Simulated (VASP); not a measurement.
# V (Im-3m) in VASP: single point with PBE+D3(BJ)

Aim: the single point of V with PBE+D3(BJ).

All numbers are computed with VASP 6.6.1; they aren't measurements. Logs are shortened: lines on timing, memory, paths and dates and some standing lists are left out, and cuts for length are marked.

## 1. The cell of the first run

It takes space group Im-3m (No. 229, cubic). Conventional cell: a = 2.950 Å, b = 2.950 Å, c = 2.950 Å, α = 90.00°, β = 90.00°, γ = 90.00°. Within 3.4 Å of V (site symmetry m-3m) lie 14 V at 2.55 to 2.95 Å.

## 2. Single point, PBE+D3(BJ)

Input file INCAR:

```
PREC = Accurate
ENCUT = 500
EDIFF = 1E-6
ISMEAR = 0
SIGMA = 0.1
LREAL = False
LASPH = True
NELM = 120
ALGO = Normal
ISIF = 2
LWAVE = False
LCHARG = False
GGA = PE
IVDW = 12
NBANDS = 12
GGA_COMPAT = False
```

Input file KPOINTS:

```
regular mesh
0
Gamma
  8 8 8
```

Input file POSCAR:

```
V
1.0
   -1.4750000000      1.4750000000      1.4750000000
    1.4750000000     -1.4750000000      1.4750000000
    1.4750000000      1.4750000000     -1.4750000000
V
1
Direct
    0.0000000000      0.0000000000      0.0000000000
```

Potentials or basis: VASP PAW PBE potentials, release 64 (V_sv).

Started as:

```bash
> cat potpaw_PBE.64/V_sv/POTCAR > POTCAR
> mpirun -np 1 vasp_std > vasp.out
```

OUTCAR:

```text
PREC = Accurate
   ENCUT = 500
   EDIFF = 1E-6
   ISMEAR = 0
   LREAL = False
   LASPH = True
   NELM = 120
   ISIF = 2
   GGA = PE
   IVDW = 12
 IVDW          = 12

 ion  position               nearest neighbor table
   1  0.000  0.000  0.000-

  LATTYP: Found a body centered cubic cell.
 ALAT       =     2.9500000000

  Lattice vectors:

 A1 = (  -1.4750000000,   1.4750000000,   1.4750000000)
 A2 = (   1.4750000000,  -1.4750000000,   1.4750000000)
 A3 = (   1.4750000000,   1.4750000000,  -1.4750000000)

Analysis of symmetry for initial positions (statically):
=====================================================================
 Subroutine PRICEL returns:
 Original cell was already a primitive cell.

 Routine SETGRP: Setting up the symmetry group for a
 body centered cubic supercell.

 Subroutine GETGRP returns: Found 48 space group operations
 (whereof 48 operations were pure point group operations)
 out of a pool of 48 trial point group operations.

The static configuration has the point symmetry O_h .

Analysis of symmetry for dynamics (positions and initial velocities):
=====================================================================
 Subroutine PRICEL returns:
 Original cell was already a primitive cell.

 Routine SETGRP: Setting up the symmetry group for a
 body centered cubic supercell.

 Subroutine GETGRP returns: Found 48 space group operations
 (whereof 48 operations were pure point group operations)
 out of a pool of 48 trial point group operations.

The dynamic configuration has the point symmetry O_h .

 Subroutine INISYM returns: Found 48 space group operations
 (whereof 48 operations are pure point group operations),
 and found     1 'primitive' translations

----------------------------------------------------------------------------------------

                                     Primitive cell

  volume of cell :      12.8362

  direct lattice vectors                    reciprocal lattice vectors
    -1.475000000  1.475000000  1.475000000     0.000000000  0.338983051  0.338983051
     1.475000000 -1.475000000  1.475000000     0.338983051  0.000000000  0.338983051
     1.475000000  1.475000000 -1.475000000     0.338983051  0.338983051  0.000000000

  length of vectors
     2.554774941  2.554774941  2.554774941     0.479394428  0.479394428  0.479394428

  position of ions in fractional coordinates (direct lattice)
     0.000000000  0.000000000  0.000000000

  ion indices of the primitive-cell ions
   primitive index   ion index
                 1           1

----------------------------------------------------------------------------------------

 KPOINTS: regular mesh

Automatic generation of k-mesh.
 Grid dimensions read from file:
 generate k-points for:    8    8    8

 Generating k-lattice:

  Cartesian coordinates                     Fractional coordinates (reciprocal lattice)
     0.000000000  0.042372881  0.042372881     0.125000000  0.000000000  0.000000000
     0.042372881  0.000000000  0.042372881     0.000000000  0.125000000  0.000000000
     0.042372881  0.042372881  0.000000000     0.000000000  0.000000000  0.125000000

  Length of vectors
     0.059924303  0.059924303  0.059924303

  Shift w.r.t. Gamma in fractional coordinates (k-lattice)
     0.000000000  0.000000000  0.000000000

 Subroutine IBZKPT returns following result:
 ===========================================

 Found     29 irreducible k-points:

 Following reciprocal coordinates:
            Coordinates               Weight
  0.000000  0.000000  0.000000      1.000000
  0.125000  0.000000  0.000000     12.000000
  0.250000  0.000000  0.000000     12.000000
  0.375000  0.000000  0.000000     12.000000
  0.500000  0.000000  0.000000      6.000000
  0.125000  0.125000  0.000000     24.000000
[... 16 lines left out ...]
 -0.250000  0.250000  0.250000      6.000000
 -0.375000  0.375000  0.250000     24.000000
 [... further k-points ...]
   k-points           NKPTS =     29   k-points in BZ     NKDIM =     29   number of bands    NBANDS=     12
   number of dos      NEDOS =    301   number of ions     NIONS =      1
   total plane-waves  NPLWV =   8000
   dimension x,y,z NGX =    20 NGY =   20 NGZ =   20
   dimension x,y,z NGXF=    40 NGYF=   40 NGZF=   40
   ions per type =               1
   NGX,Y,Z   is equivalent  to a cutoff of  13.01, 13.01, 13.01 a.u.
   NGXF,Y,Z  is equivalent  to a cutoff of  26.03, 26.03, 26.03 a.u.
 SYSTEM =  unknown system
   PREC   = accura    normal or accurate (medium, high low for compatibility)
   ISTART =      0    job   : 0-new  1-cont  2-samecut
   ICHARG =      2    charge: 1-file 2-atom 10-const
   ISPIN  =      1    spin polarized calculation?
   LNONCOLLINEAR =      F non collinear calculations
   LSORBIT =      F    spin-orbit coupling
   LASPH  =      T    aspherical Exc in radial PAW
   ENCUT  =  500.0 eV  36.75 Ry    6.06 a.u.   4.66  4.66  4.66*2*pi/ulx,y,z
   NELM   =    120;   NELMIN=  2; NELMDL= -5     # of ELM steps
   EDIFF  = 0.1E-05   stopping-criterion for ELM
   LREAL  =      F    real-space projection
   EDIFFG = 0.1E-04   stopping-criterion for IOM
   NSW    =      0    number of steps for IOM
   IBRION =     -1    ionic relax: 0-MD 1-quasi-New 2-CG
   NFREE  =      0    steps in history (QN), initial steepest desc. (CG)
   ISIF   =      2    stress and relaxation
   ISYM   =      2    0-nonsym 1-usesym 2-fastsym
   POTIM  = 0.5000    time-step for ionic-motion
   TEBEG  =    0.0;   TEEND  =   0.0 temperature during run
   PSTRESS=    0.0 pullay stress
   NELECT =      13.0000    total number of electrons
   NUPDOWN=      -1.0000    fix difference up-down
   EMIN   =  10.00;   EMAX   =-10.00  energy-range for DOS
   EFERMI =   0.00;   METHOD = LEGACY
   ISMEAR =     0;   SIGMA  =   0.10  broadening in eV -4-tet -1-fermi 0-gaus
   EFERMI_NEDOS =   21; number of points for ismear=-14 and -15
   IALGO  =     38    algorithm
   IMIX   =      4    mixing-type and parameters
     AMIX     =   0.40;   BMIX     =  1.00
     AMIX_MAG =   1.60;   BMIX_MAG =  1.00
  volume/ion in A,a.u.               =      12.84        86.62
  Fermi-wavevector in a.u.,A,eV,Ry     =   1.644033  3.106772 36.774443  2.702845
  Thomas-Fermi vector in A             =   2.734067
   LORBIT       =      0    0 simple, 1 ext, 2 COOP (PROOUT), +10 PAW based schemes
   GGA     = PE    functional components
   LHFCALC =     F    Hartree Fock is set to
   AEXX    =    0.0000 exact exchange contribution
   IVDW    =    12    specifies the selected vdW correction
   LEPSILON=     F    determine dielectric tensor
   LRPA    =     F    only Hartree local field effects (RPA)
 non-spin polarized calculation
 Gauss-broadening in eV      SIGMA  =   0.10
  energy-cutoff  :      500.00
  volume of cell :       12.84
 maximum number of plane-waves:       337
   NGX =  9   NGY =  9   NGZ =  9

 number of electron      13.0000006 magnetization

 Free energy of the ion-electron system (eV)
  ---------------------------------------------------
  ext. energy  EPLUGINS =         0.00000000
  ---------------------------------------------------
  free energy    TOTEN  =        -8.99575247 eV

  energy without entropy =       -8.98779951  energy(sigma->0) =       -8.99177599

 E-fermi :  10.3327     XC(G=0): -13.1622

 val. band max:       10.3140407922   @ k =   0.2500   0.0000   0.0000
 cond. band min:      10.3365990560   @ k =  -0.2500   0.2500   0.1250
 fundamental gap:      0.0225582638
 Fermi energy:        10.3327182597

 k-point     1 :       0.0000    0.0000    0.0000
  band No.  band energies     occupation
      1     -53.3038      2.00000
      2     -26.5222      2.00000
      3     -26.5222      2.00000
      4     -26.5222      2.00000
      5       3.6359      2.00000
      6      10.7693      0.00000
      7      10.7693      0.00000
      8      10.7693      0.00000
      9      12.9060      0.00000
     10      12.9060      0.00000
     11      31.1846      0.00000
     12      31.1846      0.00000

 k-point     2 :       0.1250    0.0000    0.0000
  band No.  band energies     occupation
      1     -53.2693      2.00000
      2     -26.6825      2.00000
      3     -26.5706      2.00000
      4     -26.5235      2.00000
      5       4.2782      2.00000
      6      10.4949      0.02182
      7      10.6779      0.00000
      8      11.2408      0.00000
      9      12.6412      0.00000
     10      12.9278      0.00000
     11      30.1734      0.00000
     12      30.9828      0.00000

 k-point     3 :       0.2500    0.0000    0.0000
  band No.  band energies     occupation
      1     -53.1851      2.00000
      2     -27.0591      2.00000
      3     -26.6861      2.00000
      4     -26.5269      2.00000
      5       5.8479      2.00000
      6       9.8842      2.00000
      7      10.3140      1.20833
      8      12.4979      0.00000
      9      12.5597      0.00000
     10      13.0281      0.00000
     11      27.0734      0.00000
     12      29.3440      0.00000
[... 286 lines left out ...]
 k-point    23 :      -0.2500    0.2500    0.2500
  band No.  band energies     occupation
      1     -53.0849      2.00000
      2     -27.0813      2.00000
      3     -26.8662      2.00000
      4     -26.8662      2.00000
      5       7.4038      2.00000
      6       9.6894      2.00000
      7      11.2344      0.00000
      8      11.2344      0.00000
      9      12.4226      0.00000
     10      14.2146      0.00000
     11      28.2120      0.00000
     12      28.7245      0.00000

 k-point    24 :      -0.3750    0.3750    0.2500
  band No.  band energies     occupation
      1     -53.0131      2.00000
      2     -27.2940      2.00000
      3     -26.9909      2.00000
      4     -26.8990      2.00000
      5       8.0264      2.00000
      6       8.7347      2.00000
      7      11.2470      0.00000
      8      11.8794      0.00000
      9      13.7036      0.00000
     10      15.6860      0.00000
     11      24.1183      0.00000
     12      26.4327      0.00000

 [... further k-points ...]

------------------------ aborting loop because EDIFF is reached ----------------------------------------

 Edisp (eV)   -0.71403

 E8    (eV) :    -0.3341

  FORCE on cell =-STRESS in cart. coord.  units (eV):
  Direction    XX          YY          ZZ          XY          YZ          ZX
  --------------------------------------------------------------------------------------
  -------------------------------------------------------------------------------------
  Total      -0.08228    -0.08228    -0.08228    -0.00000    -0.00000    -0.00000
  in kB     -10.27054   -10.27054   -10.27054    -0.00000    -0.00000    -0.00000
  external pressure =      -10.27 kB  Pullay stress =        0.00 kB

 VOLUME and BASIS-vectors are now :
 -----------------------------------------------------------------------------
  energy-cutoff  :      500.00
  volume of cell :       12.84
      direct lattice vectors                 reciprocal lattice vectors
    -1.475000000  1.475000000  1.475000000     0.000000000  0.338983051  0.338983051
     1.475000000 -1.475000000  1.475000000     0.338983051  0.000000000  0.338983051
     1.475000000  1.475000000 -1.475000000     0.338983051  0.338983051  0.000000000

 POSITION                                       TOTAL-FORCE (eV/Angst)
 -----------------------------------------------------------------------------------
      0.00000      0.00000      0.00000         0.000000     -0.000000      0.000000
 -----------------------------------------------------------------------------------
    total drift:                                0.000000     -0.000000      0.000000

  FREE ENERGIE OF THE ION-ELECTRON SYSTEM (eV)
  ---------------------------------------------------
  free  energy   TOTEN  =        -9.7097866085 eV

  energy  without entropy=       -9.7018336487  energy(sigma->0) =       -9.70581013
```

Run time: 4.4 s. Hardware: 1 thread of Intel Xeon (Emerald Rapids), shared host; peak memory 0.13 GiB.

What came out:

| Property | Result |
| --- | --- |
| Free energy | -9.7098 eV |
| Pressure | -1.0 GPa |
| Band gap on the k mesh | zero (an odd number of electrons rules out a gap without spin polarisation) |
| Dispersion energy per atom | -0.714 eV |

Levels at points of the mesh, in eV from the Fermi level:
```
           k point  band 2  band 3  band 4  band 5  band 6  band 7  band 8  band 9  band 10  band 11
(0.00, 0.00, 0.00)  -36.85  -36.85  -36.85   -6.70    0.44    0.44    0.44    2.57     2.57    20.85
(0.50, 0.00, 0.00)  -37.90  -37.18  -36.86   -3.34   -1.21    1.81    2.59    2.97     4.40    10.80
(0.50, 0.50, 0.50)  -37.56  -37.56  -37.56   -3.22   -3.22    3.98    3.98    3.98    10.66    10.66
```

Caveat: the k points lie up to 0.38 Å⁻¹ apart, too coarse for converged energies and pressures of a metal.

The gap in the log of VASP goes by the Fermi energy; the results here count the filled bands.